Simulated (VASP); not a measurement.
# Se (Im-3m) in VASP: a series of runs, part 2 of 3

VASP 6.6.1.

**3. Single point, PBEsol**

This run uses another cell than the first one, of 9.83 Å³/atom.

File INCAR:

```
SYSTEM = Se
  ALGO = Normal
  EDIFF = 1E-6
  ENCUT = 500
  GGA = PS
  GGA_COMPAT = .FALSE.
  ISIF = 2
  ISMEAR = 0
  LASPH = .TRUE.
  LCHARG = .FALSE.
  LREAL = .FALSE.
  LWAVE = .FALSE.
  NBANDS = 9
  NELM = 120
  PREC = Accurate
  SIGMA = 0.1
```

File KPOINTS:

```
k-points
0
G
  20 20 20
  0 0 0
```

File POSCAR:

```
Se
1.0
   -1.3495437754      1.3495437754      1.3495437754
    1.3495437754     -1.3495437754      1.3495437754
    1.3495437754      1.3495437754     -1.3495437754
Se
1
Direct
    0.0000000000      0.0000000000      0.0000000000
```

Potentials or basis: VASP PAW PBE potentials, release 64 (Se).

Started as:

```sh
> cat potpaw_PBE.64/Se/POTCAR > POTCAR
> mpirun -np 1 vasp_std > vasp.out
```

OUTCAR:

```text
SYSTEM = Se
   EDIFF = 1E-6
   ENCUT = 500
   GGA = PS
   ISIF = 2
   ISMEAR = 0
   LASPH = .TRUE.
   LREAL = .FALSE.
   NELM = 120
   PREC = Accurate

 ion  position               nearest neighbor table
   1  0.000  0.000  0.000-

  LATTYP: Found a body centered cubic cell.
 ALAT       =     2.6990875508

  Lattice vectors:

 A1 = (  -1.3495437754,   1.3495437754,   1.3495437754)
 A2 = (   1.3495437754,  -1.3495437754,   1.3495437754)
 A3 = (   1.3495437754,   1.3495437754,  -1.3495437754)

Analysis of symmetry for initial positions (statically):
=====================================================================
 Subroutine PRICEL returns:
 Original cell was already a primitive cell.

 Routine SETGRP: Setting up the symmetry group for a
 body centered cubic supercell.

 Subroutine GETGRP returns: Found 48 space group operations
 (whereof 48 operations were pure point group operations)
 out of a pool of 48 trial point group operations.

The static configuration has the point symmetry O_h .

Analysis of symmetry for dynamics (positions and initial velocities):
=====================================================================
 Subroutine PRICEL returns:
 Original cell was already a primitive cell.

 Routine SETGRP: Setting up the symmetry group for a
 body centered cubic supercell.

 Subroutine GETGRP returns: Found 48 space group operations
 (whereof 48 operations were pure point group operations)
 out of a pool of 48 trial point group operations.

The dynamic configuration has the point symmetry O_h .

 Subroutine INISYM returns: Found 48 space group operations
 (whereof 48 operations are pure point group operations),
 and found     1 'primitive' translations

----------------------------------------------------------------------------------------

                                     Primitive cell

  volume of cell :       9.8315

  direct lattice vectors                    reciprocal lattice vectors
    -1.349543775  1.349543775  1.349543775     0.000000000  0.370495577  0.370495577
     1.349543775 -1.349543775  1.349543775     0.370495577  0.000000000  0.370495577
     1.349543775  1.349543775 -1.349543775     0.370495577  0.370495577  0.000000000

  length of vectors
     2.337478386  2.337478386  2.337478386     0.523959870  0.523959870  0.523959870

  position of ions in fractional coordinates (direct lattice)
     0.000000000  0.000000000  0.000000000

  ion indices of the primitive-cell ions
   primitive index   ion index
                 1           1

----------------------------------------------------------------------------------------

 KPOINTS: k-points

Automatic generation of k-mesh.
 Grid dimensions read from file:
 generate k-points for:   20   20   20

 Generating k-lattice:

  Cartesian coordinates                     Fractional coordinates (reciprocal lattice)
     0.000000000  0.018524779  0.018524779     0.050000000  0.000000000  0.000000000
     0.018524779  0.000000000  0.018524779     0.000000000  0.050000000  0.000000000
     0.018524779  0.018524779  0.000000000     0.000000000  0.000000000  0.050000000

  Length of vectors
     0.026197994  0.026197994  0.026197994

  Shift w.r.t. Gamma in fractional coordinates (k-lattice)
     0.000000000  0.000000000  0.000000000

 Subroutine IBZKPT returns following result:
 ===========================================

 Found    256 irreducible k-points:

 Following reciprocal coordinates:
            Coordinates               Weight
  0.000000  0.000000  0.000000      1.000000
  0.050000  0.000000  0.000000     12.000000
  0.100000  0.000000  0.000000     12.000000
  0.150000  0.000000  0.000000     12.000000
  0.200000  0.000000  0.000000     12.000000
  0.250000  0.000000  0.000000     12.000000
[... 16 lines left out ...]
  0.200000  0.100000 -0.000000     48.000000
  0.250000  0.100000  0.000000     48.000000
 [... further k-points ...]
   k-points           NKPTS =    256   k-points in BZ     NKDIM =    256   number of bands    NBANDS=      9
   number of dos      NEDOS =    301   number of ions     NIONS =      1
   total plane-waves  NPLWV =   5832
   dimension x,y,z NGX =    18 NGY =   18 NGZ =   18
   dimension x,y,z NGXF=    36 NGYF=   36 NGZF=   36
   ions per type =               1
   NGX,Y,Z   is equivalent  to a cutoff of  12.80, 12.80, 12.80 a.u.
   NGXF,Y,Z  is equivalent  to a cutoff of  25.60, 25.60, 25.60 a.u.
 SYSTEM =  Se
   PREC   = accura    normal or accurate (medium, high low for compatibility)
   ISTART =      0    job   : 0-new  1-cont  2-samecut
   ICHARG =      2    charge: 1-file 2-atom 10-const
   ISPIN  =      1    spin polarized calculation?
   LNONCOLLINEAR =      F non collinear calculations
   LSORBIT =      F    spin-orbit coupling
   LASPH  =      T    aspherical Exc in radial PAW
   ENCUT  =  500.0 eV  36.75 Ry    6.06 a.u.   4.26  4.26  4.26*2*pi/ulx,y,z
   NELM   =    120;   NELMIN=  2; NELMDL= -5     # of ELM steps
   EDIFF  = 0.1E-05   stopping-criterion for ELM
   LREAL  =      F    real-space projection
   EDIFFG = 0.1E-04   stopping-criterion for IOM
   NSW    =      0    number of steps for IOM
   IBRION =     -1    ionic relax: 0-MD 1-quasi-New 2-CG
   NFREE  =      0    steps in history (QN), initial steepest desc. (CG)
   ISIF   =      2    stress and relaxation
   ISYM   =      2    0-nonsym 1-usesym 2-fastsym
   POTIM  = 0.5000    time-step for ionic-motion
   TEBEG  =    0.0;   TEEND  =   0.0 temperature during run
   PSTRESS=    0.0 pullay stress
   NELECT =       6.0000    total number of electrons
   NUPDOWN=      -1.0000    fix difference up-down
   EMIN   =  10.00;   EMAX   =-10.00  energy-range for DOS
   EFERMI =   0.00;   METHOD = LEGACY
   ISMEAR =     0;   SIGMA  =   0.10  broadening in eV -4-tet -1-fermi 0-gaus
   EFERMI_NEDOS =   21; number of points for ismear=-14 and -15
   IALGO  =     38    algorithm
   IMIX   =      4    mixing-type and parameters
     AMIX     =   0.40;   BMIX     =  1.00
     AMIX_MAG =   1.60;   BMIX_MAG =  1.00
  volume/ion in A,a.u.               =       9.83        66.35
  Fermi-wavevector in a.u.,A,eV,Ry     =   1.388625  2.624121 26.235829  1.928279
  Thomas-Fermi vector in A             =   2.512733
   LORBIT       =      0    0 simple, 1 ext, 2 COOP (PROOUT), +10 PAW based schemes
   GGA     = PS    functional components
   LHFCALC =     F    Hartree Fock is set to
   AEXX    =    0.0000 exact exchange contribution
   IVDW    =     0    specifies the selected vdW correction
   LEPSILON=     F    determine dielectric tensor
   LRPA    =     F    only Hartree local field effects (RPA)
 non-spin polarized calculation
 Gauss-broadening in eV      SIGMA  =   0.10
  energy-cutoff  :      500.00
  volume of cell :        9.83
 maximum number of plane-waves:       258
 NGX is ok and might be reduce to    18

 number of electron       5.9999999 magnetization

 Free energy of the ion-electron system (eV)
  ---------------------------------------------------
  ext. energy  EPLUGINS =         0.00000000
  ---------------------------------------------------
  free energy    TOTEN  =         0.74179477 eV

  energy without entropy =        0.74353570  energy(sigma->0) =        0.74266524

 E-fermi :  17.7779     XC(G=0): -14.2325

 val. band max:       17.7736264040   @ k =  -0.3500   0.3500   0.1000
 cond. band min:      17.7957558592   @ k =   0.3000   0.1500   0.0500
 fundamental gap:      0.0221294552
 Fermi energy:        17.7778775354

 k-point     1 :       0.0000    0.0000    0.0000
  band No.  band energies     occupation
      1      -8.4243      2.00000
      2      26.8045      0.00000
      3      26.8045      0.00000
      4      26.8045      0.00000
      5      32.3088      0.00000
      6      32.3088      0.00000
      7      32.3088      0.00000
      8      36.1464      0.00000
      9      36.1464      0.00000

 k-point     2 :       0.0500    0.0000    0.0000
  band No.  band energies     occupation
      1      -8.3204      2.00000
      2      25.8252      0.00000
      3      26.2132      0.00000
      4      26.6615      0.00000
      5      31.6441      0.00000
      6      32.1123      0.00000
      7      33.0634      0.00000
      8      34.5800      0.00000
      9      35.0389      0.00000
[... 253 lines left out ...]
 k-point    24 :       0.2500    0.1000    0.0000
  band No.  band energies     occupation
      1      -4.3722      2.00000
      2      12.0776      2.00000
      3      17.8238      0.51600
      4      21.7287      0.00000
      5      27.9091      0.00000
      6      30.3734      0.00000
      7      34.3964      0.00000
      8      40.6408      0.00000
      9      43.1141      0.00000

 [... further k-points ...]
[... 5 lines left out ...]
  --------------------------------------------------------------------------------------
  -------------------------------------------------------------------------------------
  Total       15.6526770     15.6526770     15.6526770      0.0000000     -0.0000000     -0.0000000
  in kB     2550.8110249   2550.8110249   2550.8110249      0.0000000     -0.0000000     -0.0000000
  external PRESSURE =    2550.8110249 kB  Pullay stress =       0.0000000 kB

 VOLUME and BASIS-vectors are now :
 -----------------------------------------------------------------------------
  energy-cutoff  :      500.00
  volume of cell :        9.83
      direct lattice vectors                 reciprocal lattice vectors
    -1.349543775  1.349543775  1.349543775     0.000000000  0.370495577  0.370495577
     1.349543775 -1.349543775  1.349543775     0.370495577  0.000000000  0.370495577
     1.349543775  1.349543775 -1.349543775     0.370495577  0.370495577  0.000000000

 POSITION                                       TOTAL-FORCE (eV/Angst)
 -----------------------------------------------------------------------------------
      0.00000      0.00000      0.00000         0.000000      0.000000      0.000000
 -----------------------------------------------------------------------------------
    total drift:                                0.000000     -0.000000      0.000000

  FREE ENERGIE OF THE ION-ELECTRON SYSTEM (eV)
  ---------------------------------------------------
  free  energy   TOTEN  =         0.7417947706 eV

  energy  without entropy=        0.7435357014  energy(sigma->0) =        0.74266524
```

OSZICAR:

```text
N       E                     dE             d eps       ncg     rms          rms(c)
DAV:   1     0.112554341550E+02    0.11255E+02   -0.34850E+03  4824   0.604E+02
DAV:   2     0.802180867657E+00   -0.10453E+02   -0.10032E+02  6417   0.831E+01
DAV:   3     0.675998613368E+00   -0.12618E+00   -0.12520E+00  5543   0.752E+00
DAV:   4     0.675899988788E+00   -0.98625E-04   -0.98617E-04  5964   0.184E-01
DAV:   5     0.675899975376E+00   -0.13412E-07   -0.13834E-07  5410   0.219E-03    0.138E+01
DAV:   6     0.718611167570E+00    0.42711E-01   -0.41875E-03  5835   0.459E-01    0.836E+00
DAV:   7     0.741695326041E+00    0.23084E-01   -0.76931E-03  5962   0.661E-01    0.909E-02
DAV:   8     0.741790940307E+00    0.95614E-04   -0.12668E-04  5200   0.733E-02    0.260E-02
DAV:   9     0.741794195680E+00    0.32554E-05   -0.60391E-06  6238   0.152E-02    0.645E-03
DAV:  10     0.741794770634E+00    0.57495E-06   -0.22499E-08  2837   0.180E-03
   1 F= 0.74179477E+00 E0= 0.74266524E+00  d E =-.174093E-02
```

stdout:

```text
POSCAR found type information on POSCAR Se
 POSCAR found :  1 types and       1 ions
 scaLAPACK will be used
 -----------------------------------------------------------------------------
|                                                                             |
|                                                                             |
|     You enforced a specific xc type in the INCAR file but a different       |
|     I HOPE YOU KNOW WHAT YOU ARE DOING!                                     |
|                                                                             |
 -----------------------------------------------------------------------------

 LDA part: xc-table for (Slater+PW92), standard interpolation
 POSCAR, INCAR and KPOINTS ok, starting setup
 FFT: planning ... GRIDC
 FFT: planning ... GRID_SOFT
 FFT: planning ... GRID
 WAVECAR not read
 entering main loop
```

Run time: 14 s. Hardware: 1 thread of Intel Xeon (Emerald Rapids), shared host; peak memory 0.13 GiB.

What came out:

```yaml
Free_energy: 0.7418 eV
Pressure: 255.1 GPa
Band_gap_on_the_k_mesh: zero (bands 3 and 4 overlap by 18.68 eV)
```

Caveat: the cell stands under pressure; the PAW data sets were made with another functional, which shifts forces and pressure a little.

**4. Single point, PBEsol**

This run uses another cell than the first one, of 15.53 Å³/atom.

File INCAR:

```
SYSTEM = Se
PREC = Accurate
ENCUT = 500
EDIFF = 1E-6
ISMEAR = 0
SIGMA = 0.1
LREAL = .False.
LASPH = .True.
NELM = 120
ALGO = Normal
ISIF = 2
LWAVE = .False.
LCHARG = .False.
GGA = PS
NBANDS = 9
GGA_COMPAT = .False.
```

File KPOINTS:

```
regular mesh
0
Gamma
  20 20 20
  0 0 0
```

File POSCAR:

```
Se
1.0
   -1.5716578637      1.5716578637      1.5716578637
    1.5716578637     -1.5716578637      1.5716578637
    1.5716578637      1.5716578637     -1.5716578637
Se
1
Direct
    0.0000000000      0.0000000000      0.0000000000
```

Started as:

```sh
> cat potpaw_PBE.64/Se/POTCAR > POTCAR
> mpirun -np 1 vasp_std > vasp.out
```

It took 36 s on 1 thread of Intel Xeon 8481C, shared host; peak memory 0.15 GiB.

It converged, with:

```yaml
Free_energy: -3.1009 eV
Pressure: 30.4 GPa
Band_gap_on_the_k_mesh: zero (bands 3 and 4 overlap by 10.09 eV)
```

Levels at points of the mesh, in eV from the Fermi level:
| k point | band 1 | band 2 | band 3 | band 4 | band 5 | band 6 | band 7 |
| --- | --- | --- | --- | --- | --- | --- | --- |
| (0.00, 0.00, 0.00) | -19.04 | 4.57 | 4.57 | 4.57 | 13.02 | 13.02 | 13.02 |
| (0.50, 0.00, 0.00) | -13.70 | -9.21 | 0.17 | 2.93 | 7.14 | 7.90 | 19.00 |
| (0.50, 0.50, 0.50) | -9.57 | -4.46 | -4.46 | -4.46 | 2.54 | 2.54 | 25.67 |

Caveat: the cell stands under pressure; the PAW data sets were made with another functional, which shifts forces and pressure a little.

(Continued in part 3 of 3.)

The gap in the log of VASP goes by the Fermi energy; the results here count the filled bands.